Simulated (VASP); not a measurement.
# In2GaSbAs2 (P3m1) in VASP: single point with PBEsol

Aim: the single point of In2GaSbAs2 with PBEsol.

All numbers are computed with VASP 6.6.1; they aren't measurements. Logs are shortened: lines on timing, memory, paths and dates and some standing lists are left out, and cuts for length are marked.

## 1. The cell of the first run

The structure is trigonal, space group P3m1 (No. 156). Conventional cell: a = 4.323 Å, b = 4.323 Å, c = 10.536 Å, α = 90.00°, β = 90.00°, γ = 120.00°. In (site symmetry 3m) has 1 As at 2.63 Å and 3 Sb at 2.65 Å within 3.5 Å. In (site symmetry 3m) has 4 As at 2.63 to 2.64 Å within 3.5 Å. As (site symmetry 3m) has 4 In at 2.63 to 2.64 Å within 3.5 Å. As (site symmetry 3m) has 1 In at 2.63 Å and 3 Ga at 2.64 Å within 3.5 Å. Within 3.5 Å of Ga (site symmetry 3m) lie 3 As at 2.64 Å and 1 Sb at 2.65 Å. Within 3.5 Å of Sb (site symmetry 3m) lie 1 Ga at 2.65 Å and 3 In at 2.65 Å.

## 2. Single point, PBEsol

The input, INCAR:

```
SYSTEM = In2GaSbAs2
ALGO = Normal ; EDIFF = 1E-6
ENCUT = 400 ; GGA = PS
GGA_COMPAT = .False. ; ISIF = 2
ISMEAR = -1 ; LASPH = .True.
LCHARG = .True. ; LELF = .True.
LREAL = .False. ; LVHAR = .True.
LWAVE = .False. ; NBANDS = 36
NELM = 120 ; PREC = Accurate
SIGMA = 0.05
```

The input, KPOINTS:

```
k-points
0
Gamma
  6 6 3
  0 0 0
```

The input, POSCAR:

```
In2GaSbAs2
1.0
    3.0566970000     -3.0566970000      0.0000000000
    0.0000000000      3.0566970000     -3.0566970000
    6.0829950000      6.0829950000      6.0829950000
In As Ga Sb
2 2 1 1
Direct
    0.0000000000      0.0000000000      0.0000000000
    0.3333330000      0.6666670000      0.3325000000
    0.0000000000      0.0000000000      0.2493750000
    0.3333330000      0.6666670000      0.5818760000
    0.6666670000      0.3333330000      0.6650010000
    0.6666670000      0.3333330000      0.9162500000
```

Potentials or basis: VASP PAW PBE potentials, release 64 (In_d, As, Ga_d, Sb).

On the command line:

```console
> cat potpaw_PBE.64/In_d/POTCAR potpaw_PBE.64/As/POTCAR potpaw_PBE.64/Ga_d/POTCAR potpaw_PBE.64/Sb/POTCAR > POTCAR
> mpirun -np 1 vasp_std > vasp.out
```

OUTCAR:

```text
SYSTEM = In2GaSbAs2
   EDIFF = 1E-6
   ENCUT = 400
   GGA = PS
   ISIF = 2
   ISMEAR = -1
   LASPH = .True.
   LREAL = .False.
   NELM = 120
   PREC = Accurate

 ion  position               nearest neighbor table
   1  0.000  0.000  0.000-   3 2.63   6 2.65   6 2.65   6 2.65
   2  0.333  0.667  0.333-   4 2.63   3 2.64   3 2.64   3 2.64
   3  0.000  0.000  0.249-   1 2.63   2 2.64   2 2.64   2 2.64
   4  0.333  0.667  0.582-   2 2.63   5 2.64   5 2.64   5 2.64
   5  0.667  0.333  0.665-   4 2.64   4 2.64   4 2.64   6 2.65
   6  0.667  0.333  0.916-   5 2.65   1 2.65   1 2.65   1 2.65

  LATTYP: Found a hexagonal cell.
 ALAT       =     4.3228223535
 C/A-ratio  =     2.4373095956

  Lattice vectors:

 A1 = (   3.0566970000,  -3.0566970000,   0.0000000000)
 A2 = (   0.0000000000,   3.0566970000,  -3.0566970000)
 A3 = (   6.0829950000,   6.0829950000,   6.0829950000)

Analysis of symmetry for initial positions (statically):
=====================================================================
 Subroutine PRICEL returns:
 Original cell was already a primitive cell.

 Routine SETGRP: Setting up the symmetry group for a
 hexagonal supercell.

 Subroutine GETGRP returns: Found  6 space group operations
 (whereof  6 operations were pure point group operations)
 out of a pool of 24 trial point group operations.

The static configuration has the point symmetry C_3v.

Analysis of symmetry for dynamics (positions and initial velocities):
=====================================================================
 Subroutine PRICEL returns:
 Original cell was already a primitive cell.

 Routine SETGRP: Setting up the symmetry group for a
 hexagonal supercell.

 Subroutine GETGRP returns: Found  6 space group operations
 (whereof  6 operations were pure point group operations)
 out of a pool of 24 trial point group operations.

The dynamic configuration has the point symmetry C_3v.

 Subroutine INISYM returns: Found  6 space group operations
 (whereof  6 operations are pure point group operations),
 and found     1 'primitive' translations

----------------------------------------------------------------------------------------

                                     Primitive cell

  volume of cell :     170.5075

  direct lattice vectors                    reciprocal lattice vectors
     3.056697000 -3.056697000  0.000000000     0.218100344 -0.109050172 -0.109050172
     0.000000000  3.056697000 -3.056697000     0.109050172  0.109050172 -0.218100344
     6.082995000  6.082995000  6.082995000     0.054797568  0.054797568  0.054797568

  length of vectors
     4.322822353  4.322822353 10.536056402     0.267117278  0.267117278  0.094912172

  position of ions in fractional coordinates (direct lattice)
     0.000000000  0.000000000  0.000000000
     0.333333000  0.666667000  0.332500000
     0.000000000  0.000000000  0.249375000
     0.333333000  0.666667000  0.581876000
     0.666667000  0.333333000  0.665001000
     0.666667000  0.333333000  0.916250000

  ion indices of the primitive-cell ions
   primitive index   ion index
                 1           1
                 2           2
                 3           3
                 4           4
                 5           5
                 6           6

----------------------------------------------------------------------------------------

 KPOINTS: k-points

Automatic generation of k-mesh.
 Grid dimensions read from file:
 generate k-points for:    6    6    3

 Generating k-lattice:

  Cartesian coordinates                     Fractional coordinates (reciprocal lattice)
     0.036350057 -0.018175029 -0.018175029     0.166666667  0.000000000  0.000000000
     0.018175029  0.018175029 -0.036350057     0.000000000  0.166666667  0.000000000
     0.018265856  0.018265856  0.018265856     0.000000000  0.000000000  0.333333333

  Length of vectors
     0.044519546  0.044519546  0.031637391

  Shift w.r.t. Gamma in fractional coordinates (k-lattice)
     0.000000000  0.000000000  0.000000000

 Subroutine IBZKPT returns following result:
 ===========================================

 Found     17 irreducible k-points:

 Following reciprocal coordinates:
            Coordinates               Weight
  0.000000  0.000000  0.000000      1.000000
  0.166667  0.000000  0.000000      6.000000
  0.333333  0.000000  0.000000      6.000000
  0.500000  0.000000  0.000000      3.000000
  0.166667  0.166667  0.000000      6.000000
  0.333333  0.166667  0.000000     12.000000
[... 9 lines left out ...]
 -0.166667  0.500000  0.333333     12.000000
  0.333333  0.333333  0.333333      4.000000
   k-points           NKPTS =     17   k-points in BZ     NKDIM =     17   number of bands    NBANDS=     36
   number of dos      NEDOS =    301   number of ions     NIONS =      6
   total plane-waves  NPLWV =  54880
   dimension x,y,z NGX =    28 NGY =   28 NGZ =   70
   dimension x,y,z NGXF=    56 NGYF=   56 NGZF=  140
   ions per type =               2   2   1   1
   NGX,Y,Z   is equivalent  to a cutoff of  10.77, 10.77, 11.05 a.u.
   NGXF,Y,Z  is equivalent  to a cutoff of  21.54, 21.54, 22.09 a.u.
 SYSTEM =  In2GaSbAs2
   PREC   = accura    normal or accurate (medium, high low for compatibility)
   ISTART =      0    job   : 0-new  1-cont  2-samecut
   ICHARG =      2    charge: 1-file 2-atom 10-const
   ISPIN  =      1    spin polarized calculation?
   LNONCOLLINEAR =      F non collinear calculations
   LSORBIT =      F    spin-orbit coupling
   LASPH  =      T    aspherical Exc in radial PAW
   ENCUT  =  400.0 eV  29.40 Ry    5.42 a.u.   7.05  7.05 17.18*2*pi/ulx,y,z
   NELM   =    120;   NELMIN=  2; NELMDL= -5     # of ELM steps
   EDIFF  = 0.1E-05   stopping-criterion for ELM
   LREAL  =      F    real-space projection
   EDIFFG = 0.1E-04   stopping-criterion for IOM
   NSW    =      0    number of steps for IOM
   IBRION =     -1    ionic relax: 0-MD 1-quasi-New 2-CG
   NFREE  =      0    steps in history (QN), initial steepest desc. (CG)
   ISIF   =      2    stress and relaxation
   ISYM   =      2    0-nonsym 1-usesym 2-fastsym
   POTIM  = 0.5000    time-step for ionic-motion
   TEBEG  =    0.0;   TEEND  =   0.0 temperature during run
   PSTRESS=    0.0 pullay stress
   NELECT =      54.0000    total number of electrons
   NUPDOWN=      -1.0000    fix difference up-down
   EMIN   =  10.00;   EMAX   =-10.00  energy-range for DOS
   EFERMI =   0.00;   METHOD = LEGACY
   ISMEAR =    -1;   SIGMA  =   0.05  broadening in eV -4-tet -1-fermi 0-gaus
   EFERMI_NEDOS =   21; number of points for ismear=-14 and -15
   IALGO  =     38    algorithm
   IMIX   =      4    mixing-type and parameters
     AMIX     =   0.40;   BMIX     =  1.00
     AMIX_MAG =   1.60;   BMIX_MAG =  1.00
  volume/ion in A,a.u.               =      28.42       191.77
  Fermi-wavevector in a.u.,A,eV,Ry     =   1.115899  2.108743 16.942393  1.245231
  Thomas-Fermi vector in A             =   2.252508
   LORBIT       =      0    0 simple, 1 ext, 2 COOP (PROOUT), +10 PAW based schemes
   GGA     = PS    functional components
   LHFCALC =     F    Hartree Fock is set to
   AEXX    =    0.0000 exact exchange contribution
   IVDW    =     0    specifies the selected vdW correction
   LEPSILON=     F    determine dielectric tensor
   LRPA    =     F    only Hartree local field effects (RPA)
 non-spin polarized calculation
  energy-cutoff  :      400.00
  volume of cell :      170.51
 maximum number of plane-waves:      3110
   NGX = 15   NGY = 15   NGZ = 35

 number of electron      53.9999989 magnetization

 Free energy of the ion-electron system (eV)
  ---------------------------------------------------
  ext. energy  EPLUGINS =         0.00000000
  ---------------------------------------------------
  free energy    TOTEN  =       -24.59455319 eV

  energy without entropy =      -24.59232073  energy(sigma->0) =      -24.59343696

 E-fermi :   4.4397     XC(G=0):  -9.2038

 val. band max:        4.4145965249   @ k =   0.0000   0.0000   0.0000
 cond. band min:       4.6947652985   @ k =   0.0000   0.0000   0.3333
 fundamental gap:      0.2801687736
 Fermi energy:         4.4397248990

 k-point     1 :       0.0000    0.0000    0.0000
  band No.  band energies     occupation
      1     -10.4333      2.00000
      2     -10.3936      2.00000
      3     -10.3936      2.00000
      4     -10.3657      2.00000
      5     -10.3657      2.00000
      6     -10.3126      2.00000
[... 28 lines left out ...]
     35       8.5614      0.00000
     36       8.7745      0.00000

 k-point     2 :       0.1667    0.0000    0.0000
  band No.  band energies     occupation
      1     -10.4348      2.00000
      2     -10.4011      2.00000
      3     -10.3912      2.00000
      4     -10.3667      2.00000
      5     -10.3645      2.00000
      6     -10.3294      2.00000
[... 28 lines left out ...]
     35       8.7644      0.00000
     36       9.0403      0.00000

 k-point     3 :       0.3333    0.0000    0.0000
  band No.  band energies     occupation
      1     -10.4416      2.00000
      2     -10.4166      2.00000
      3     -10.3877      2.00000
      4     -10.3693      2.00000
      5     -10.3612      2.00000
      6     -10.3526      2.00000
[... 28 lines left out ...]
     35       9.5525      0.00000
     36       9.7854      0.00000
[... 469 lines left out ...]
 k-point    16 :      -0.1667    0.5000    0.3333
  band No.  band energies     occupation
      1     -10.4437      2.00000
      2     -10.4247      2.00000
      3     -10.3873      2.00000
      4     -10.3686      2.00000
      5     -10.3612      2.00000
      6     -10.3549      2.00000
[... 28 lines left out ...]
     35       9.3210      0.00000
     36      10.2789      0.00000

 k-point    17 :       0.3333    0.3333    0.3333
  band No.  band energies     occupation
      1     -10.4432      2.00000
      2     -10.4286      2.00000
      3     -10.3878      2.00000
      4     -10.3664      2.00000
      5     -10.3625      2.00000
      6     -10.3529      2.00000
[... 28 lines left out ...]
     35       9.6404      0.00000
     36      10.1044      0.00000

------------------------ aborting loop because EDIFF is reached ----------------------------------------

  FORCE on cell =-STRESS in cart. coord.  units (eV):
  Direction    XX          YY          ZZ          XY          YZ          ZX
  --------------------------------------------------------------------------------------
  -------------------------------------------------------------------------------------
  Total        1.0011418      1.0011418      1.0011418     -0.2617915     -0.2617915     -0.2617915
  in kB        9.4072498      9.4072498      9.4072498     -2.4599293     -2.4599293     -2.4599293
  external PRESSURE =       9.4072498 kB  Pullay stress =       0.0000000 kB

 VOLUME and BASIS-vectors are now :
 -----------------------------------------------------------------------------
  energy-cutoff  :      400.00
  volume of cell :      170.51
      direct lattice vectors                 reciprocal lattice vectors
     3.056697000 -3.056697000  0.000000000     0.218100344 -0.109050172 -0.109050172
     0.000000000  3.056697000 -3.056697000     0.109050172  0.109050172 -0.218100344
     6.082995000  6.082995000  6.082995000     0.054797568  0.054797568  0.054797568

 POSITION                                       TOTAL-FORCE (eV/Angst)
 -----------------------------------------------------------------------------------
      0.00000      0.00000      0.00000         0.557263      0.557263      0.557263
      3.04149      3.04150     -0.01520        -0.019779     -0.019779     -0.019779
      1.51695      1.51695      1.51695         0.053449      0.053449      0.053449
      4.55845      4.55845      1.50175         0.460269      0.460269      0.460269
      6.08300      3.02630      3.02630        -0.422775     -0.422775     -0.422775
      7.61134      4.55464      4.55465        -0.628427     -0.628427     -0.628427
 -----------------------------------------------------------------------------------
    total drift:                               -0.000060     -0.000392     -0.000058

  FREE ENERGIE OF THE ION-ELECTRON SYSTEM (eV)
  ---------------------------------------------------
  free  energy   TOTEN  =       -24.5945531880 eV

  energy  without entropy=      -24.5923207312  energy(sigma->0) =      -24.59343696
```

Run time: 77 s. Hardware: 1 thread of Intel Xeon (Emerald Rapids), shared host; peak memory 0.26 GiB.

Results:

- Free energy: -24.5946 eV
- Pressure: 0.9 GPa
- Largest force: 1.088 eV/Å
- Band gap on the k mesh: zero (filled and empty bands touch)

Forces on the atoms (eV/Å):
```
In   0.557  0.557  0.557
In  -0.020 -0.020 -0.020
As   0.053  0.053  0.053
As   0.460  0.460  0.460
Ga  -0.423 -0.423 -0.423
Sb  -0.628 -0.628 -0.628
```

Caveat: semilocal functionals underestimate gaps, and a narrow one can read as zero; the PAW data sets were made with another functional, which shifts forces and pressure a little; spin-orbit coupling is left out, which moves the levels of the heavy elements.

The gap in the log of VASP goes by the Fermi energy; the results here count the filled bands.